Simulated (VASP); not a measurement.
Fe:

```
Fe
1.0
    -1.44600    1.44600    1.44600
     1.44600   -1.44600    1.44600
     1.44600    1.44600   -1.44600
Fe
1
Direct
  0.00000 0.00000 0.00000
```

Base run:

| Property | Result |
| --- | --- |
| Program | VASP 6.6.1 |
| Functional | PBEsol |
| Potentials or basis | VASP PAW PBE potentials, release 64 (Fe) |
| Cutoff | 600 eV |
| k mesh | 13 × 13 × 13 |
| Occupations | gaussian, width 0.1 eV |
| Spin | collinear spin, ferromagnetic start |
| Starting moments | [0.4] μB |

Its results: pressure -18.1 GPa; site moments Fe +2.31 μB.

Task: The run is repeated on the same cell with these changes: moments at the start from [0.4] to [1.56]; fixed moment from none to 1.56 μB. What comes out?

Result: Pressure -28.3 GPa; site moments Fe +1.57 μB.

Caveats: the cell stands under tension; the PAW data sets were made with another functional, which shifts forces and pressure a little; the total moment is fixed, so each spin has its own Fermi level and the state may be an excited one (at least some runs).

Run times: of two timed runs behind this (PBEsol single point), the shorter took 28 s of wall time and the longer 29 s, on one MPI rank of Intel Xeon 8481C. Launch command: `mpirun -np 1 vasp_std > vasp.out`. The hosts were shared, so the times are rough.
